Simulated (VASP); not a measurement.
# Cs2Hg2F5 (a cell with a defect) in VASP: notebook

Cs2Hg2F5 (a cell with a defect) is run at these levels: PBE; tasks: single point.

Everything below comes from runs of VASP 6.6.1. Logs are shortened: lines on timing, memory, paths and dates and some standing lists are left out, and cuts for length are marked.

## (1) The cell of the first run

The cell holds a defect, 9 atoms: a = 4.613 Å, b = 4.613 Å, c = 9.225 Å, α = 90.00°, β = 90.00°, γ = 90.00°.

## (2) Single point, PBE

INCAR

```
SYSTEM = Cs2Hg2F5
  PREC = Accurate
  ENCUT = 520
  EDIFF = 1E-6
  ISMEAR = -1
  SIGMA = 0.1
  LREAL = .False.
  LASPH = .True.
  NELM = 120
  ALGO = Normal
  ISIF = 2
  LWAVE = .False.
  LCHARG = .False.
  GGA = PE
  NBANDS = 48
  GGA_COMPAT = .False.
```

KPOINTS

```
regular mesh
0
Gamma
  3 3 2
  0 0 0
```

POSCAR

```
Cs2Hg2F5
1.0
    4.6127240000      0.0000000000      0.0000000000
    0.0000000000      4.6127240000      0.0000000000
    0.0000000000      0.0000000000      9.2254480000
Cs Hg F
2 2 5
Direct
    0.0008652154     -0.0039397545      0.0201515417
    0.0007190979     -0.0037314177      0.4796141065
    0.5006456055      0.4706472791      0.2499332282
    0.5006568787      0.5808110349      0.7499925207
    0.0006332484      0.5040451152      0.2500213540
    0.5008860274     -0.0318692382      0.2500970143
    0.5004845293      0.4229062914      0.0045123012
    0.0006471230      0.6389159638      0.7497196884
    0.5005851206      0.4232965163      0.4953526376
```

Potentials or basis: VASP PAW PBE potentials, release 64 (Cs_sv, Hg, F).

Command:

```sh
> cat potpaw_PBE.64/Cs_sv/POTCAR potpaw_PBE.64/Hg/POTCAR potpaw_PBE.64/F/POTCAR > POTCAR
> mpirun -np 1 vasp_std > vasp.out
```

OUTCAR:

```text
SYSTEM = Cs2Hg2F5
   PREC = Accurate
   ENCUT = 520
   EDIFF = 1E-6
   ISMEAR = -1
   LREAL = .False.
   LASPH = .True.
   NELM = 120
   ISIF = 2
   GGA = PE

 ion  position               nearest neighbor table
   1  0.001  0.996  0.020-
   2  0.001  0.996  0.480-
   3  0.501  0.471  0.250-   9 2.27   7 2.27   6 2.29   5 2.31   5 2.31   6 2.32
   4  0.501  0.581  0.750-   8 2.32   8 2.32   7 2.46   9 2.46
   5  0.001  0.504  0.250-   3 2.31   3 2.31
   6  0.501  0.968  0.250-   3 2.29   3 2.32
   7  0.500  0.423  0.005-   3 2.27   4 2.46
   8  0.001  0.639  0.750-   4 2.32   4 2.32
   9  0.501  0.423  0.495-   3 2.27   4 2.46

  LATTYP: Found a simple tetragonal cell.
 ALAT       =     4.6127240000
 C/A-ratio  =     2.0000000000

  Lattice vectors:

 A1 = (   4.6127240000,   0.0000000000,   0.0000000000)
 A2 = (   0.0000000000,   4.6127240000,   0.0000000000)
 A3 = (   0.0000000000,   0.0000000000,   9.2254480000)

Analysis of symmetry for initial positions (statically):
=====================================================================
 Subroutine PRICEL returns:
 Original cell was already a primitive cell.

 Routine SETGRP: Setting up the symmetry group for a
 simple tetragonal supercell.

 Subroutine GETGRP returns: Found  1 space group operations
 (whereof  1 operations were pure point group operations)
 out of a pool of 16 trial point group operations.

The static configuration has the point symmetry C_1 .

Analysis of symmetry for dynamics (positions and initial velocities):
=====================================================================
 Subroutine PRICEL returns:
 Original cell was already a primitive cell.

 Routine SETGRP: Setting up the symmetry group for a
 simple tetragonal supercell.

 Subroutine GETGRP returns: Found  1 space group operations
 (whereof  1 operations were pure point group operations)
 out of a pool of 16 trial point group operations.

The dynamic configuration has the point symmetry C_1 .

 Subroutine INISYM returns: Found  1 space group operations
 (whereof  1 operations are pure point group operations),
 and found     1 'primitive' translations

----------------------------------------------------------------------------------------

                                     Primitive cell

  volume of cell :     196.2919

  direct lattice vectors                    reciprocal lattice vectors
     4.612724000  0.000000000  0.000000000     0.216791640  0.000000000  0.000000000
     0.000000000  4.612724000  0.000000000     0.000000000  0.216791640  0.000000000
     0.000000000  0.000000000  9.225448000     0.000000000  0.000000000  0.108395820

  length of vectors
     4.612724000  4.612724000  9.225448000     0.216791640  0.216791640  0.108395820

  position of ions in fractional coordinates (direct lattice)
     0.000865215  0.996060245  0.020151542
     0.000719098  0.996268582  0.479614107
     0.500645605  0.470647279  0.249933228
     0.500656879  0.580811035  0.749992521
     0.000633248  0.504045115  0.250021354
     0.500886027  0.968130762  0.250097014
     0.500484529  0.422906291  0.004512301
     0.000647123  0.638915964  0.749719688
     0.500585121  0.423296516  0.495352638

  ion indices of the primitive-cell ions
   primitive index   ion index
                 1           1
                 2           2
                 3           3
                 4           4
                 5           5
                 6           6
                 7           7
                 8           8
                 9           9

----------------------------------------------------------------------------------------

 KPOINTS: regular mesh

Automatic generation of k-mesh.
 Grid dimensions read from file:
 generate k-points for:    3    3    2

 Generating k-lattice:

  Cartesian coordinates                     Fractional coordinates (reciprocal lattice)
     0.072263880  0.000000000  0.000000000     0.333333333  0.000000000  0.000000000
     0.000000000  0.072263880  0.000000000     0.000000000  0.333333333  0.000000000
     0.000000000  0.000000000  0.054197910     0.000000000  0.000000000  0.500000000

  Length of vectors
     0.072263880  0.072263880  0.054197910

  Shift w.r.t. Gamma in fractional coordinates (k-lattice)
     0.000000000  0.000000000  0.000000000

 Subroutine IBZKPT returns following result:
 ===========================================

 Found     10 irreducible k-points:

 Following reciprocal coordinates:
            Coordinates               Weight
  0.000000  0.000000  0.000000      1.000000
  0.333333  0.000000  0.000000      2.000000
  0.000000  0.333333  0.000000      2.000000
  0.333333  0.333333  0.000000      2.000000
 -0.333333  0.333333  0.000000      2.000000
  0.000000  0.000000  0.500000      1.000000
  0.333333  0.000000  0.500000      2.000000
  0.000000  0.333333  0.500000      2.000000
  0.333333  0.333333  0.500000      2.000000
 -0.333333  0.333333  0.500000      2.000000
   k-points           NKPTS =     10   k-points in BZ     NKDIM =     10   number of bands    NBANDS=     48
   number of dos      NEDOS =    301   number of ions     NIONS =      9
   total plane-waves  NPLWV =  90720
   dimension x,y,z NGX =    36 NGY =   36 NGZ =   70
   dimension x,y,z NGXF=    72 NGYF=   72 NGZF=  140
   ions per type =               2   2   5
   NGX,Y,Z   is equivalent  to a cutoff of  12.97, 12.97, 12.61 a.u.
   NGXF,Y,Z  is equivalent  to a cutoff of  25.95, 25.95, 25.23 a.u.
 SYSTEM =  Cs2Hg2F5
   PREC   = accura    normal or accurate (medium, high low for compatibility)
   ISTART =      0    job   : 0-new  1-cont  2-samecut
   ICHARG =      2    charge: 1-file 2-atom 10-const
   ISPIN  =      1    spin polarized calculation?
   LNONCOLLINEAR =      F non collinear calculations
   LSORBIT =      F    spin-orbit coupling
   LASPH  =      T    aspherical Exc in radial PAW
   ENCUT  =  520.0 eV  38.22 Ry    6.18 a.u.   8.58  8.58 17.15*2*pi/ulx,y,z
   NELM   =    120;   NELMIN=  2; NELMDL= -5     # of ELM steps
   EDIFF  = 0.1E-05   stopping-criterion for ELM
   LREAL  =      F    real-space projection
   EDIFFG = 0.1E-04   stopping-criterion for IOM
   NSW    =      0    number of steps for IOM
   IBRION =     -1    ionic relax: 0-MD 1-quasi-New 2-CG
   NFREE  =      0    steps in history (QN), initial steepest desc. (CG)
   ISIF   =      2    stress and relaxation
   ISYM   =      2    0-nonsym 1-usesym 2-fastsym
   POTIM  = 0.5000    time-step for ionic-motion
   TEBEG  =    0.0;   TEEND  =   0.0 temperature during run
   PSTRESS=    0.0 pullay stress
   NELECT =      77.0000    total number of electrons
   NUPDOWN=      -1.0000    fix difference up-down
   EMIN   =  10.00;   EMAX   =-10.00  energy-range for DOS
   EFERMI =   0.00;   METHOD = LEGACY
   ISMEAR =    -1;   SIGMA  =   0.10  broadening in eV -4-tet -1-fermi 0-gaus
   EFERMI_NEDOS =   21; number of points for ismear=-14 and -15
   IALGO  =     38    algorithm
   IMIX   =      4    mixing-type and parameters
     AMIX     =   0.40;   BMIX     =  1.00
     AMIX_MAG =   1.60;   BMIX_MAG =  1.00
  volume/ion in A,a.u.               =      21.81       147.18
  Fermi-wavevector in a.u.,A,eV,Ry     =   1.198407  2.264661 19.540400  1.436179
  Thomas-Fermi vector in A             =   2.334297
   LORBIT       =      0    0 simple, 1 ext, 2 COOP (PROOUT), +10 PAW based schemes
   GGA     = PE    functional components
   LHFCALC =     F    Hartree Fock is set to
   AEXX    =    0.0000 exact exchange contribution
   IVDW    =     0    specifies the selected vdW correction
   LEPSILON=     F    determine dielectric tensor
   LRPA    =     F    only Hartree local field effects (RPA)
 non-spin polarized calculation
  energy-cutoff  :      520.00
  volume of cell :      196.29
 maximum number of plane-waves:      5314
 NGX is ok and might be reduce to    36
   NGX = 17   NGY = 17   NGZ = 35

 number of electron      77.0000009 magnetization

 Free energy of the ion-electron system (eV)
  ---------------------------------------------------
  ext. energy  EPLUGINS =         0.00000000
  ---------------------------------------------------
  free energy    TOTEN  =       -27.77602369 eV

  energy without entropy =      -27.72347957  energy(sigma->0) =      -27.74975163

 E-fermi :   1.1379     XC(G=0):  -8.8513

 val. band max:        1.0403423322   @ k =   0.3333   0.0000   0.0000
 cond. band min:       1.1457594839   @ k =   0.3333   0.0000   0.5000
 fundamental gap:      0.1054171516
 Fermi energy:         1.1379166831

 k-point     1 :       0.0000    0.0000    0.0000
  band No.  band energies     occupation
      1     -21.9230      2.00000
      2     -21.8398      2.00000
      3     -21.6217      2.00000
      4     -21.4350      2.00000
      5     -21.4214      2.00000
      6     -19.7002      2.00000
[... 40 lines left out ...]
     47       7.3089      0.00000
     48       8.6433      0.00000

 k-point     2 :       0.3333    0.0000    0.0000
  band No.  band energies     occupation
      1     -21.8681      2.00000
      2     -21.7645      2.00000
      3     -21.6331      2.00000
      4     -21.4321      2.00000
      5     -21.4003      2.00000
      6     -19.7164      2.00000
[... 40 lines left out ...]
     47       7.9155      0.00000
     48       8.0752      0.00000

 k-point     3 :       0.0000    0.3333    0.0000
  band No.  band energies     occupation
      1     -21.9092      2.00000
      2     -21.7596      2.00000
      3     -21.6396      2.00000
      4     -21.4334      2.00000
      5     -21.4064      2.00000
      6     -19.7078      2.00000
[... 346 lines left out ...]
     47       7.8580      0.00000
     48       7.8686      0.00000

 k-point    10 :      -0.3333    0.3333    0.5000
  band No.  band energies     occupation
      1     -21.8610      2.00000
      2     -21.6949      2.00000
      3     -21.6303      2.00000
      4     -21.4266      2.00000
      5     -21.4046      2.00000
      6     -19.7201      2.00000
[... 40 lines left out ...]
     47       7.8583      0.00000
     48       7.8685      0.00000

------------------------ aborting loop because EDIFF is reached ----------------------------------------

  FORCE on cell =-STRESS in cart. coord.  units (eV):
  Direction    XX          YY          ZZ          XY          YZ          ZX
  --------------------------------------------------------------------------------------
  -------------------------------------------------------------------------------------
  Total        5.2003538      2.9961878      4.7212431      0.0024846     -0.0053275      0.0004171
  in kB       42.4464205     24.4555370     38.5358140      0.0202799     -0.0434843      0.0034042
  external PRESSURE =      35.1459238 kB  Pullay stress =       0.0000000 kB

 VOLUME and BASIS-vectors are now :
 -----------------------------------------------------------------------------
  energy-cutoff  :      520.00
  volume of cell :      196.29
      direct lattice vectors                 reciprocal lattice vectors
     4.612724000  0.000000000  0.000000000     0.216791640  0.000000000  0.000000000
     0.000000000  4.612724000  0.000000000     0.000000000  0.216791640  0.000000000
     0.000000000  0.000000000  9.225448000     0.000000000  0.000000000  0.108395820

 POSITION                                       TOTAL-FORCE (eV/Angst)
 -----------------------------------------------------------------------------------
      0.00399      4.59455      0.18591        -0.001638     -0.009064     -0.012001
      0.00332      4.59551      4.42465        -0.000324     -0.008783      0.014819
      2.30934      2.17097      2.30575         0.000098      0.003095      0.001225
      2.30939      2.67912      6.91902         0.000288      0.001685     -0.003885
      0.00292      2.32502      2.30656         0.000956      0.003681     -0.002733
      2.31045      4.46572      2.30726        -0.000461      0.013624     -0.002639
      2.30860      1.95075      0.04163         0.000891     -0.005754     -0.051343
      0.00298      2.94714      6.91650         0.000045      0.006784      0.002813
      2.30906      1.95255      4.56985         0.000145     -0.005269      0.053743
 -----------------------------------------------------------------------------------
    total drift:                               -0.001098      0.000287      0.000013

  FREE ENERGIE OF THE ION-ELECTRON SYSTEM (eV)
  ---------------------------------------------------
  free  energy   TOTEN  =       -27.7760236890 eV

  energy  without entropy=      -27.7234795704  energy(sigma->0) =      -27.74975163
```

It took 1.8 min on 1 thread of Intel Xeon 8481C, shared host; peak memory 0.32 GiB.

What came out:

```yaml
Free_energy: -27.7760 eV
Pressure: 3.5 GPa
Largest_force: 0.054 eV/Å
Band_gap_on_the_k_mesh: zero (an odd number of electrons rules out a gap without spin polarisation)
```

Forces on the atoms (eV/Å):
```
Cs  -0.002 -0.009 -0.012
Cs   0.000 -0.009  0.015
Hg   0.000  0.003  0.001
Hg   0.000  0.002 -0.004
F    0.001  0.004 -0.003
F    0.000  0.014 -0.003
F    0.001 -0.006 -0.051
F    0.000  0.007  0.003
F    0.000 -0.005  0.054
```

Stress tensor (GPa, compression positive):
```
4.24 0.00 0.00
0.00 2.45 0.00
0.00 0.00 3.85
```

Caveat: the k points lie up to 0.45 Å⁻¹ apart, too coarse for converged energies and pressures of a metal; spin-orbit coupling is left out, which moves the levels of the heavy elements; an odd number of electrons without spin polarisation forces a metal; a magnetic or distorted state may lie lower.

(Part 1 of 2 ends here.)

The gap in the log of VASP goes by the Fermi energy; the results here count the filled bands.